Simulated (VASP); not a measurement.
# Ga16SiAs16 (a cell with a defect) in VASP: a series of runs

Runs on Ga16SiAs16 (a cell with a defect). Level: PBE. Tasks: single point.

All numbers are computed with VASP 6.6.1; they aren't measurements. Logs are shortened: lines on timing, memory, paths and dates and some standing lists are left out, and cuts for length are marked.

### Step 1. The cell of the first run

The cell holds a defect, 33 atoms: a = 9.812 Å, b = 9.812 Å, c = 9.812 Å, α = 109.47°, β = 109.47°, γ = 109.47°.

### Step 2. Single point, PBE

The input, INCAR:

```
ALGO     = Normal         # electronic algorithm
EDIFF    = 1E-6           # SCF threshold, eV
ENCUT    = 400            # plane-wave cutoff, eV
GGA      = PE             # functional
GGA_COMPAT= F            
ISIF     = 2              # what is computed and relaxed
ISMEAR   = -1             # smearing method
LASPH    = T              # aspherical terms in the spheres
LCHARG   = F              # write CHGCAR
LREAL    = Auto         
LWAVE    = F              # write WAVECAR
NBANDS   = 168            # bands
NELECT   = 290.0        
NELM     = 120            # most SCF steps
PREC     = Accurate       # precision mode
SIGMA    = 0.01           # smearing width, eV
```

The input, KPOINTS:

```
Automatic mesh
0
Gamma
  1 1 1
  0.25 0.25 0.25
```

The input, POSCAR:

```
Ga16SiAs16
1.0
   -5.6649742041      5.6649742041     -5.6649742041
    5.6649742041      5.6649742041      5.6649742041
    5.6649742041     -5.6649742041     -5.6649742041
Ga As Si
16 16 1
Direct
    0.0025724623      0.0014267078     -0.0002083012
   -0.0006360704      0.2482935924      0.7499032031
   -0.0005167062      0.5001516544      0.4983134661
    0.0024151362      0.7498722418      0.2512072391
    0.2491903990     -0.0003603318      0.7478888195
    0.2511230022      0.2484523868      0.4983071914
    0.2491831753      0.4981817463      0.2494751043
    0.2328623481      0.7499300533     -0.0001688076
    0.5010292608      0.0016815762      0.5013327542
    0.5008636912      0.2513558017      0.2513862751
    0.5008395384      0.4811653311     -0.0002553673
    0.5008408471      0.7498467283      0.7310067356
    0.7696255278      0.0186920252      0.2684308983
    0.7526175089      0.2514955912     -0.0001595364
    0.7510101415      0.4983892042      0.7481556401
    0.7525725522      0.7499384124      0.5013434916
    0.0009386131     -0.0001502941      0.7497522273
    0.0130430243      0.2620361354      0.5118981481
    0.0009372635      0.4999548670      0.2498074497
   -0.0106722907      0.7498872006     -0.0002809997
    0.2509128721     -0.0001096641      0.4996305669
    0.2509279316      0.2499311375      0.2497963715
    0.2518658063      0.5007215925     -0.0003145442
    0.2519355752      0.7499380959      0.7506739449
    0.5010868811     -0.0009348897      0.2489307858
    0.5008592699      0.2377273647     -0.0003127180
    0.5011105349      0.5009004510      0.7507621411
    0.5008520817      0.7498861562      0.4876022310
    0.7500832938     -0.0010670730     -0.0003035214
    0.7509669559      0.2499727507      0.7498387205
    0.7508910695      0.4998868111      0.4996662763
    0.7500237485      0.7499182086      0.2487965169
    0.5016198833      0.7499780951     -0.0001762881
```

Potentials or basis: VASP PAW PBE potentials, release 64 (Ga_d, As, Si).

Command:

```
$ cat potpaw_PBE.64/Ga_d/POTCAR potpaw_PBE.64/As/POTCAR potpaw_PBE.64/Si/POTCAR > POTCAR
$ mpirun -np 1 vasp_std > vasp.out
```

OUTCAR:

```text
EDIFF = 1E-6
   ENCUT = 400
   GGA = PE
   ISIF = 2
   ISMEAR = -1
   LASPH = T
   LREAL = Auto
   NELECT = 290.0
   NELM = 120
   PREC = Accurate

 ion  position               nearest neighbor table
   1  0.003  0.001  1.000-  20 2.43  22 2.44  17 2.44  29 2.47
   2  0.999  0.248  0.750-  18 2.43  17 2.44  30 2.44  23 2.47
   3  0.999  0.500  0.498-  18 2.43  19 2.44  31 2.44  24 2.47
   4  0.002  0.750  0.251-  20 2.43  19 2.44  21 2.44  32 2.47
   5  0.249  1.000  0.748-  26 2.43  21 2.44  17 2.44  24 2.47
   6  0.251  0.248  0.498-  18 2.43  21 2.44  22 2.44  27 2.47
   7  0.249  0.498  0.249-  28 2.43  22 2.44  19 2.44  23 2.47
   8  0.233  0.750  1.000-  20 2.39  25 2.51  23 2.51  24 2.51  33 2.64
   9  0.501  0.002  0.501-  28 2.43  30 2.44  21 2.44  25 2.47
  10  0.501  0.251  0.251-  26 2.43  22 2.44  31 2.44  25 2.47
  11  0.501  0.481  1.000-  26 2.39  23 2.51  27 2.52  32 2.52  33 2.63
  12  0.501  0.750  0.731-  28 2.39  24 2.51  27 2.51  29 2.52  33 2.63
  13  0.770  0.019  0.268-  18 2.39  25 2.51  29 2.51  32 2.52  33 2.63
  14  0.753  0.251  1.000-  26 2.43  19 2.44  30 2.44  29 2.47
  15  0.751  0.498  0.748-  20 2.43  31 2.44  30 2.44  27 2.47
  16  0.753  0.750  0.501-  28 2.43  17 2.44  31 2.44  32 2.47
  17  0.001  1.000  0.750-  16 2.44   2 2.44   5 2.44   1 2.44
  18  0.013  0.262  0.512-  13 2.39   6 2.43   2 2.43   3 2.43
  19  0.001  0.500  0.250-  14 2.44   3 2.44   7 2.44   4 2.44
  20  0.989  0.750  1.000-   8 2.39   1 2.43   4 2.43  15 2.43
  21  0.251  1.000  0.500-   5 2.44   6 2.44   9 2.44   4 2.44
  22  0.251  0.250  0.250-  10 2.44   6 2.44   7 2.44   1 2.44
  23  0.252  0.501  1.000-   7 2.47   2 2.47   8 2.51  11 2.51  33 2.83
  24  0.252  0.750  0.751-   3 2.47   5 2.47   8 2.51  12 2.51  33 2.83
  25  0.501  0.999  0.249-  10 2.47   9 2.47   8 2.51  13 2.51  33 2.83
  26  0.501  0.238  1.000-  11 2.39  14 2.43  10 2.43   5 2.43
  27  0.501  0.501  0.751-  15 2.47   6 2.47  12 2.51  11 2.52  33 2.82
  28  0.501  0.750  0.488-  12 2.39  16 2.43   9 2.43   7 2.43
  29  0.750  0.999  1.000-   1 2.47  14 2.47  13 2.51  12 2.52  33 2.82
  30  0.751  0.250  0.750-   9 2.44   2 2.44  14 2.44  15 2.44
  31  0.751  0.500  0.500-  16 2.44  10 2.44  15 2.44   3 2.44
  32  0.750  0.750  0.249-   4 2.47  16 2.47  11 2.52  13 2.52  33 2.82
  33  0.502  0.750  1.000-  13 2.63  12 2.63  11 2.63   8 2.64  32 2.82  29 2.82  27 2.82  25 2.83
                            24 2.83  23 2.83

  LATTYP: Found a body centered cubic cell.
 ALAT       =    11.3299484082

  Lattice vectors:

 A1 = (  -5.6649742041,   5.6649742041,  -5.6649742041)
 A2 = (   5.6649742041,   5.6649742041,   5.6649742041)
 A3 = (   5.6649742041,  -5.6649742041,  -5.6649742041)

Analysis of symmetry for initial positions (statically):
=====================================================================
 Subroutine PRICEL returns:
 Original cell was already a primitive cell.

 Routine SETGRP: Setting up the symmetry group for a
 body centered cubic supercell.

 Subroutine GETGRP returns: Found  1 space group operations
 (whereof  1 operations were pure point group operations)
 out of a pool of 48 trial point group operations.

The static configuration has the point symmetry C_1 .

Analysis of symmetry for dynamics (positions and initial velocities):
=====================================================================
 Subroutine PRICEL returns:
 Original cell was already a primitive cell.

 Routine SETGRP: Setting up the symmetry group for a
 body centered cubic supercell.

 Subroutine GETGRP returns: Found  1 space group operations
 (whereof  1 operations were pure point group operations)
 out of a pool of 48 trial point group operations.

The dynamic configuration has the point symmetry C_1 .

 Subroutine INISYM returns: Found  1 space group operations
 (whereof  1 operations are pure point group operations),
 and found     1 'primitive' translations

----------------------------------------------------------------------------------------

                                     Primitive cell

  volume of cell :     727.1999

  direct lattice vectors                    reciprocal lattice vectors
    -5.664974204  5.664974204 -5.664974204     0.000000000  0.088261655 -0.088261655
     5.664974204  5.664974204  5.664974204     0.088261655  0.088261655  0.000000000
     5.664974204 -5.664974204 -5.664974204     0.088261655  0.000000000 -0.088261655

  length of vectors
     9.812023145  9.812023145  9.812023145     0.124820830  0.124820830  0.124820830

  position of ions in fractional coordinates (direct lattice)
     0.002572462  0.001426708  0.999791699
     0.999363930  0.248293592  0.749903203
     0.999483294  0.500151654  0.498313466
     0.002415136  0.749872242  0.251207239
     0.249190399  0.999639668  0.747888819
     0.251123002  0.248452387  0.498307191
[... 25 lines left out ...]
     0.750023748  0.749918209  0.248796517
     0.501619883  0.749978095  0.999823712

  ion indices of the primitive-cell ions
   primitive index   ion index
                 1           1
                 2           2
                 3           3
                 4           4
                 5           5
                 6           6
[... 25 lines left out ...]
                32          32
                33          33

----------------------------------------------------------------------------------------

 KPOINTS: Automatic mesh

Automatic generation of k-mesh.
 Grid dimensions read from file:
 generate k-points for:    1    1    1

 Generating k-lattice:

  Cartesian coordinates                     Fractional coordinates (reciprocal lattice)
     0.000000000  0.088261655 -0.088261655     1.000000000  0.000000000  0.000000000
     0.088261655  0.088261655  0.000000000     0.000000000  1.000000000  0.000000000
     0.088261655  0.000000000 -0.088261655     0.000000000  0.000000000  1.000000000

  Length of vectors
     0.124820830  0.124820830  0.124820830

  Shift w.r.t. Gamma in fractional coordinates (k-lattice)
     0.250000000  0.250000000  0.250000000

 Subroutine IBZKPT returns following result:
 ===========================================

 Found      1 irreducible k-points:

 Following reciprocal coordinates:
            Coordinates               Weight
  0.250000  0.250000  0.250000      2.000000
   k-points           NKPTS =      1   k-points in BZ     NKDIM =      1   number of bands    NBANDS=    168
   number of dos      NEDOS =    301   number of ions     NIONS =     33
   total plane-waves  NPLWV = 262144
   dimension x,y,z NGX =    64 NGY =   64 NGZ =   64
   dimension x,y,z NGXF=   128 NGYF=  128 NGZF=  128
   ions per type =              16  16   1
   NGX,Y,Z   is equivalent  to a cutoff of  10.84, 10.84, 10.84 a.u.
   NGXF,Y,Z  is equivalent  to a cutoff of  21.69, 21.69, 21.69 a.u.
 SYSTEM =  unknown system
   PREC   = accura    normal or accurate (medium, high low for compatibility)
   ISTART =      0    job   : 0-new  1-cont  2-samecut
   ICHARG =      2    charge: 1-file 2-atom 10-const
   ISPIN  =      1    spin polarized calculation?
   LNONCOLLINEAR =      F non collinear calculations
   LSORBIT =      F    spin-orbit coupling
   LASPH  =      T    aspherical Exc in radial PAW
   ENCUT  =  400.0 eV  29.40 Ry    5.42 a.u.  16.00 16.00 16.00*2*pi/ulx,y,z
   NELM   =    120;   NELMIN=  2; NELMDL= -5     # of ELM steps
   EDIFF  = 0.1E-05   stopping-criterion for ELM
   LREAL  =      T    real-space projection
   EDIFFG = 0.1E-04   stopping-criterion for IOM
   NSW    =      0    number of steps for IOM
   IBRION =     -1    ionic relax: 0-MD 1-quasi-New 2-CG
   NFREE  =      0    steps in history (QN), initial steepest desc. (CG)
   ISIF   =      2    stress and relaxation
   ISYM   =      2    0-nonsym 1-usesym 2-fastsym
   POTIM  = 0.5000    time-step for ionic-motion
   TEBEG  =    0.0;   TEEND  =   0.0 temperature during run
   PSTRESS=    0.0 pullay stress
   NELECT =     290.0000    total number of electrons
   NUPDOWN=      -1.0000    fix difference up-down
   EMIN   =  10.00;   EMAX   =-10.00  energy-range for DOS
   EFERMI =   0.00;   METHOD = LEGACY
   ISMEAR =    -1;   SIGMA  =   0.01  broadening in eV -4-tet -1-fermi 0-gaus
   EFERMI_NEDOS =   21; number of points for ismear=-14 and -15
   IALGO  =     38    algorithm
   IMIX   =      4    mixing-type and parameters
     AMIX     =   0.40;   BMIX     =  1.00
     AMIX_MAG =   1.60;   BMIX_MAG =  1.00
  volume/ion in A,a.u.               =      22.04       148.71
  Fermi-wavevector in a.u.,A,eV,Ry     =   1.205007  2.277133 19.756228  1.452042
  Thomas-Fermi vector in A             =   2.340716
   LORBIT       =      0    0 simple, 1 ext, 2 COOP (PROOUT), +10 PAW based schemes
   GGA     = PE    functional components
   LHFCALC =     F    Hartree Fock is set to
   AEXX    =    0.0000 exact exchange contribution
   IVDW    =     0    specifies the selected vdW correction
   LEPSILON=     F    determine dielectric tensor
   LRPA    =     F    only Hartree local field effects (RPA)
 non-spin polarized calculation
  energy-cutoff  :      400.00
  volume of cell :      727.20
 maximum number of plane-waves:     13172
 NGX is ok and might be reduce to    64
   NGX = 31   NGY = 31   NGZ = 31

 number of electron     290.0000040 magnetization

 Free energy of the ion-electron system (eV)
  ---------------------------------------------------
  ext. energy  EPLUGINS =         0.00000000
  ---------------------------------------------------
  free energy    TOTEN  =      -141.05693580 eV

  energy without entropy =     -141.05693580  energy(sigma->0) =     -141.05693580

 E-fermi :   3.7932     XC(G=0):  -9.6129

 val. band max:        3.5289303746   @ k =   0.2500   0.2500   0.2500
 cond. band min:       5.1876505834   @ k =   0.2500   0.2500   0.2500
 fundamental gap:      1.6587202088
 Fermi energy:         3.7932044758

 k-point     1 :       0.2500    0.2500    0.2500
  band No.  band energies     occupation
      1     -10.9025      2.00000
      2     -10.8786      2.00000
      3     -10.8779      2.00000
      4     -10.8754      2.00000
      5     -10.8681      2.00000
      6     -10.8681      2.00000
[... 149 lines left out ...]
    156       6.2976      0.00000
    157       6.2982      0.00000
 [bands above 157 left out]

------------------------ aborting loop because EDIFF is reached ----------------------------------------

  FORCE on cell =-STRESS in cart. coord.  units (eV):
  Direction    XX          YY          ZZ          XY          YZ          ZX
  --------------------------------------------------------------------------------------
  -------------------------------------------------------------------------------------
  Total        2.9496092      2.9492803      2.9578599     -0.0065715      0.0013511      0.0003414
  in kB        6.4986218      6.4978972      6.5167997     -0.0144785      0.0029768      0.0007521
  external PRESSURE =       6.5044396 kB  Pullay stress =       0.0000000 kB

 VOLUME and BASIS-vectors are now :
 -----------------------------------------------------------------------------
  energy-cutoff  :      400.00
  volume of cell :      727.20
      direct lattice vectors                 reciprocal lattice vectors
    -5.664974204  5.664974204 -5.664974204     0.000000000  0.088261655 -0.088261655
     5.664974204  5.664974204  5.664974204     0.088261655  0.088261655  0.000000000
     5.664974204 -5.664974204 -5.664974204     0.088261655  0.000000000 -0.088261655

 POSITION                                       TOTAL-FORCE (eV/Angst)
 -----------------------------------------------------------------------------------
      5.65730     -5.64114     -5.67028         0.006877     -0.001299      0.006528
     -0.00661      2.81977     -8.50298         0.005461      0.000086     -0.002745
     -0.00577      5.67246     -5.65163         0.004092      0.000403      0.001102
      5.65741      2.83861      2.81124         0.006288     -0.004339     -0.000730
      8.48805      2.83782      0.01450        -0.000063     -0.002735     -0.001357
      2.80777      0.00718     -2.83803         0.003054      0.002273     -0.002586
[... 25 lines left out ...]
      1.40883      7.08771     -1.41002        -0.001026      0.000647      0.000737
      7.07092      1.42629     -4.25703         0.000700     -0.002199      0.000887
 -----------------------------------------------------------------------------------
    total drift:                               -0.055931      0.052088     -0.031093

  FREE ENERGIE OF THE ION-ELECTRON SYSTEM (eV)
  ---------------------------------------------------
  free  energy   TOTEN  =      -141.0569358042 eV

  energy  without entropy=     -141.0569358042  energy(sigma->0) =     -141.05693580
```

Wall time 7.8 min (1 thread of Intel Xeon 8259CL, shared host); peak memory 0.6 GiB.

Results:

- Free energy: -141.0569 eV
- Largest force: 0.010 eV/Å

Forces on the atoms (eV/Å):
```
Ga   0.007 -0.001  0.007
Ga   0.005  0.000 -0.003
Ga   0.004  0.000  0.001
Ga   0.006 -0.004 -0.001
Ga   0.000 -0.003 -0.001
Ga   0.003  0.002 -0.003
Ga  -0.001 -0.001  0.002
Ga  -0.002  0.001 -0.001
Ga   0.001 -0.001  0.004
Ga   0.002 -0.002 -0.003
Ga   0.007  0.004  0.005
Ga   0.008 -0.006 -0.004
Ga  -0.004 -0.007  0.003
Ga  -0.005 -0.005 -0.003
Ga   0.002 -0.006  0.005
Ga  -0.006  0.002  0.005
As  -0.003  0.002 -0.001
As  -0.001  0.006 -0.004
As  -0.005  0.005  0.002
As   0.003 -0.003 -0.001
As  -0.003  0.002  0.002
As  -0.004  0.003  0.000
As   0.003  0.005  0.002
As   0.002 -0.003 -0.005
As  -0.004 -0.002  0.002
As  -0.005  0.000 -0.003
As   0.004  0.003 -0.005
As  -0.004  0.004  0.000
As  -0.004 -0.002 -0.003
As  -0.003  0.004  0.000
As  -0.004  0.002 -0.001
As  -0.001  0.001  0.001
Si   0.001 -0.002  0.001
```

Levels at points of the mesh, in eV from the Fermi level:
```
           k point  band 143  band 144  band 145  band 146  band 147  band 148
(0.25, 0.25, 0.25)     -0.26     -0.26     -0.26      1.39      1.39      1.40
```

Caveat: the k points lie up to 0.78 Å⁻¹ apart; the cell carries a net charge on a neutralising background, which shifts energy and pressure; the cell is charged against a uniform background, so pressure and absolute levels hang on convention.

### Step 3. Single point, PBE

The input, INCAR:

```
PREC = Accurate
ENCUT = 400
EDIFF = 1E-6
ISMEAR = -1
SIGMA = 0.01
LREAL = Auto
LASPH = True
NELM = 120
ALGO = Normal
ISIF = 2
LWAVE = False
LCHARG = False
GGA = PE
NELECT = 289.0
NBANDS = 168
GGA_COMPAT = False
```

KPOINTS is that of step 2.

The input, POSCAR:

```
Ga16SiAs16
1.0
   -5.6649742041      5.6649742041     -5.6649742041
    5.6649742041      5.6649742041      5.6649742041
    5.6649742041     -5.6649742041     -5.6649742041
Ga As Si
16 16 1
Direct
   -0.0005908518      0.0006844628      0.0002658025
   -0.0012045660      0.2491756760      0.7522884094
   -0.0009127832      0.5017662301      0.5001767863
   -0.0005890340      0.7493243537      0.2512103932
    0.2476833402     -0.0014466171      0.7488418826
    0.2512736478      0.2491800508      0.5000484095
    0.2474792716      0.4977517429      0.2490455367
    0.2299911636      0.7491538275     -0.0003847227
    0.4989706573      0.0002105451      0.5003527191
    0.4991341485      0.2499202770      0.2513030736
    0.4986022657      0.4806828977     -0.0003902186
    0.4987642636      0.7490854529      0.7315404562
    0.7701607589      0.0205078926      0.2710732655
    0.7499765384      0.2497913011      0.0002423919
    0.7477950678      0.4976397365      0.7484550116
    0.7503137772      0.7494160947      0.5005909115
   -0.0004464105     -0.0001006142      0.7505998411
    0.0129344922      0.2634395581      0.5139987394
   -0.0004070693      0.5000645618      0.2505798281
   -0.0124592091      0.7500290990      0.0005379353
    0.2495749656     -0.0000722439      0.5007953186
    0.2496162485      0.2500470572      0.2506057151
    0.2514002408      0.5019446036      0.0008979066
    0.2514108797      0.7502650885      0.7525233112
    0.4997351198     -0.0016659335      0.2490242669
    0.4994925655      0.2382519270      0.0007402589
    0.4997343880      0.5018349329      0.7525191161
    0.4995113860      0.7498298852      0.4889307617
    0.7479154391     -0.0016110961      0.0007899969
    0.7494780005      0.2500456906      0.7507620118
    0.7494156000      0.4999600211      0.5006819617
    0.7478023188      0.7501314848      0.2489579189
    0.5012976302      0.7520668415      0.0028137449
```

Potentials or basis: VASP PAW PBE potentials, release 64 (Ga_d, As, Si).

Command:

```
$ cat potpaw_PBE.64/Ga_d/POTCAR potpaw_PBE.64/As/POTCAR potpaw_PBE.64/Si/POTCAR > POTCAR
$ mpirun -np 1 vasp_std > vasp.out
```

Wall time 8.4 min (1 thread of Intel Xeon 8259CL, shared host); peak memory 0.58 GiB.

It converged, with:

```
Free energy   : -144.6032 eV
Largest force : 0.038 eV/Å
```

Forces in eV/Å, atoms in the order of the input:
```
Ga  -0.018  0.013 -0.001
Ga  -0.026  0.004  0.015
Ga  -0.025 -0.028  0.007
Ga  -0.004  0.003 -0.008
Ga   0.012  0.015  0.017
Ga  -0.008 -0.016  0.024
Ga   0.016 -0.018 -0.013
Ga   0.005  0.003 -0.016
Ga   0.012 -0.007 -0.007
Ga   0.004 -0.002  0.008
Ga   0.009  0.007 -0.013
Ga   0.002  0.007 -0.005
Ga  -0.012 -0.013  0.004
Ga  -0.001  0.012  0.010
Ga  -0.018  0.018 -0.018
Ga  -0.001 -0.015 -0.008
As   0.014 -0.007 -0.010
As   0.021  0.015 -0.021
As   0.003  0.001  0.002
As   0.012 -0.015  0.012
As  -0.002 -0.006 -0.006
As   0.008 -0.002 -0.003
As  -0.001  0.015  0.004
As   0.002  0.011 -0.006
As  -0.012  0.001  0.008
As  -0.010 -0.009 -0.007
As   0.007  0.005  0.000
As  -0.012  0.015  0.014
As   0.002 -0.005  0.004
As   0.012 -0.014  0.007
As   0.012  0.004  0.004
As  -0.007  0.006  0.010
Si   0.004  0.003 -0.009
```

Levels at points of the mesh, in eV from the Fermi level:
```
           k point  band 142  band 143  band 144  band 145  band 146  band 147  band 148  band 149
(0.25, 0.25, 0.25)     -0.15     -0.03     -0.01     -0.01      1.67      1.67      1.67      1.93
```

Caveat: the k points lie up to 0.78 Å⁻¹ apart, too coarse for converged energies and pressures of a metal; the cell carries a net charge on a neutralising background, which shifts energy and pressure; the cell is charged against a uniform background, so pressure and absolute levels hang on convention; an odd number of electrons without spin polarisation forces a metal; a magnetic or distorted state may lie lower.
